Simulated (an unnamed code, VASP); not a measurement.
**SnO in VASP and in the unnamed code**

Contents of INCAR:

```
SYSTEM = SnO
  PREC = Accurate
  ENCUT = 1000
  EDIFF = 1E-6
  ISMEAR = 0
  SIGMA = 0.05
  LREAL = .FALSE.
  LASPH = .TRUE.
  NELM = 120
  ALGO = Normal
  ISIF = 2
  LWAVE = .FALSE.
  LCHARG = .TRUE.
  LDIPOL = .TRUE.
  IDIPOL = 3
  DIPOL = 0.5 0.5 0.403
  GGA = PE
  IVDW = 12
  LELF = .TRUE.
  LVHAR = .TRUE.
  LVACPOTAV = .TRUE.
  NBANDS = 50
  GGA_COMPAT = .FALSE.
  NELMDL = -8
```

The input KPOINTS:

```
Automatic mesh
0
G
  7 7 1
  0 0 0
```

File POSCAR:

```
SnO
1.0
    3.8201636883      0.0000000000      0.0000000000
    0.0000000000      3.8201636883      0.0000000000
    0.0000000000      0.0000000000     22.2260802162
Sn O
4 4
Direct
    0.7500000000      0.2500000000      0.2024648501
    0.2500000000      0.7500000000      0.3087831971
    0.2500000000      0.7500000000      0.4977503906
    0.7500000000      0.2500000000      0.6040687375
    0.2500000000      0.2500000000      0.2556240236
    0.7500000000      0.7500000000      0.2556240236
    0.7500000000      0.7500000000      0.5509095640
    0.2500000000      0.2500000000      0.5509095640
```

Input for the unnamed code:

```yaml
crystal:
  lattice:
    - [3.8201636883, 0.0, 0.0]
    - [0.0, 3.8201636883, 0.0]
    - [0.0, 0.0, 22.2260802162]
  atoms:
    - { symbol: Sn, position: [0.75, 0.25, 0.2024648501] }
    - { symbol: O, position: [0.25, 0.25, 0.2556240236] }
    - { symbol: O, position: [0.75, 0.75, 0.2556240236] }
    - { symbol: Sn, position: [0.25, 0.75, 0.3087831971] }
    - { symbol: Sn, position: [0.25, 0.75, 0.4977503906] }
    - { symbol: O, position: [0.75, 0.75, 0.550909564] }
    - { symbol: O, position: [0.25, 0.25, 0.550909564] }
    - { symbol: Sn, position: [0.75, 0.25, 0.6040687375] }
basis:
  ecutwfc: 420
kpoints:
  mp_grid: { grid: [7, 7, 1] }
hamiltonian:
  xc: pbe
  pseudopotentials: { kind: paw, paw: { folder: soft_1 } }
  dispersion: d3bj
scf:
  occupations: { method: gaussian, width: 0.05 }
output:
  forces: true
  eigenvalues: true
efield:
  axis: 3
  dipole_correction: true
  ramp_width: 0.04
```

Alike in both runs: task single point; functional PBE; dispersion D3(BJ); k mesh 7 × 7 × 1; occupations gaussian, width 0.05 eV; no spin polarisation.

|  | VASP | unnamed code |
| --- | --- | --- |
| version | VASP 6.6.1 | unnamed code |
| potentials or method | VASP PAW PBE potentials, release 64 (Sn_d, O_h) | scalar-relativistic, plane waves, PAW |
| plane-wave cutoff (eV) | 1000 | 420 |
| valence electrons in the cell | 80 | 80 |

```tsv
	VASP	unnamed code	unnamed code less VASP
gap on the k mesh at the Fermi level (eV)	2.40	2.41	+0.006
least direct gap on the mesh (eV)	2.54	2.58	+0.040
rms of the force components (eV/Å)	0.022	0.024	+0.0019
```

Time and hardware:

- unnamed code: 8.4 s of wall time on 2 threads of an Arm Neoverse V2, started by `dft run input.yaml --threads 2 --pin off --max-ram 6144MiB --backend cpu --events-out ev --progress --plain --runs-dir out`.

Each run was timed once on a host shared with other jobs, which can slow it. A time includes anything else that the run computed. The unnamed code was a development build.
